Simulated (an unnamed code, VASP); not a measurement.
**One calculation of Ga3SbN2, two programs**

```
CELL_PARAMETERS angstrom
3.16035 0.00000 0.00000
-1.58018 2.73695 0.00000
0.00000 0.00000 11.79404
ATOMIC_POSITIONS crystal
N 0.00000 0.00000 0.06007
N 0.33333 0.66667 0.27997
Sb 0.66667 0.33333 0.56680
Ga 0.33333 0.66667 0.11446
Ga 0.66667 0.33333 0.33730
Ga 0.00000 0.00000 0.89140
```

Alike in both runs: task single point; functional PBE; k mesh 12 × 12 × 2; occupations fermi-dirac, width 0.02 eV; non-collinear spin, spin-orbit coupling.

|  | VASP | unnamed code |
| --- | --- | --- |
| version | VASP 6.6.1 | unnamed code |
| potentials or method | VASP PAW PBE potentials, release 64 (N, Sb, Ga_d) | plane waves, PAW |
| plane-wave cutoff (eV) | 520 | 420 |
| valence electrons in the cell | 54 | 64 |

VASP gave:

* pressure (GPa): 3.6
* traceless stress, the component that is largest in VASP (GPa): -0.10
* rms of the force components (eV/Å): 0.105

Q: Which values does the unnamed code return?

A: Pressure (GPa): 3.5; traceless stress, the component that is largest in VASP (GPa): -0.17; rms of the force components (eV/Å): 0.100.

Atom by atom the forces differ by 0.008 eV/Å (rms over components). With one functional, cell and mesh, what is left measures potentials, basis and numerics. VASP's potentials hold 54 valence electrons a cell and the unnamed code's 64, so a difference there can come from the potentials and not from the codes.

Cost of the runs:

|  | VASP | unnamed code |
| --- | --- | --- |
| wall time | not given | 43 s |
| run on | 2 cores (one MPI rank each) | 4 threads |
| processor | Intel Xeon Platinum 8559C (Emerald Rapids) | Arm Neoverse V1 |
| launch command | `mpirun -np 2 vasp_ncl > vasp.out` | `dft run input.yaml --threads 4 --pin off --max-ram 6451MiB --backend cpu --events-out ev --progress --plain --runs-dir out` |

Each run was timed once on a shared host, so it is rough. A time includes anything else that the run computed. The unnamed code was a development build. These times show the scale of the cost.
